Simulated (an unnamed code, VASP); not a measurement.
**Si3F in VASP and in the unnamed code**

```
CELL_PARAMETERS angstrom
0.00000 2.99329 2.99329
2.99329 0.00000 2.99329
2.99329 2.99329 0.00000
ATOMIC_POSITIONS crystal
Si 0.50000 0.50000 0.50000
Si 0.75000 0.75000 0.75000
Si 0.25000 0.25000 0.25000
F 0.00000 0.00000 0.00000
```

Change from the starting cell: species swapped into the LaH3 type (Fm-3m, No. 225).

Alike in both runs: functional PBE; k mesh 14 × 14 × 14; occupations gaussian, width 0.1 eV; no spin polarisation.

The unnamed code relaxed the structure, and its values are those at the end. VASP's run is a single point on that final structure, the one shown.

|  | VASP | unnamed code |
| --- | --- | --- |
| version | VASP 6.6.1 | unnamed code |
| potentials or method | VASP PAW PBE potentials, release 64 (Si, F) | scalar-relativistic, plane waves, PAW |
| plane-wave cutoff (eV) | 520 | 420 |
| valence electrons in the cell | 19 | 19 |

```tsv
	VASP	unnamed code	unnamed code less VASP
gap on the k mesh at the Fermi level (eV)	none	none	-
pressure (GPa)	-0.1	0.0	+0.10
```

A gap of «none» marks a metal or a gap that the smearing closes. With one functional, cell and mesh, what is left measures potentials, basis and numerics.

Run times:

|  | VASP | unnamed code |
| --- | --- | --- |
| wall time | not given | 18 s |
| run on | 1 core | 1 thread |
| processor | Intel Xeon 6975P-C (Granite Rapids) | Arm Neoverse V1 |
| launch command | `mpirun -np 1 vasp_std > vasp.out` | `dft run input.yaml --threads 1 --pin off --max-ram 2560MiB --backend cpu --events-out ev --progress --plain --runs-dir out` |

Each run was timed once on a host shared with other jobs, which can slow it. The unnamed code's time covers its whole relaxation, of 4 steps. The unnamed code was a development build.
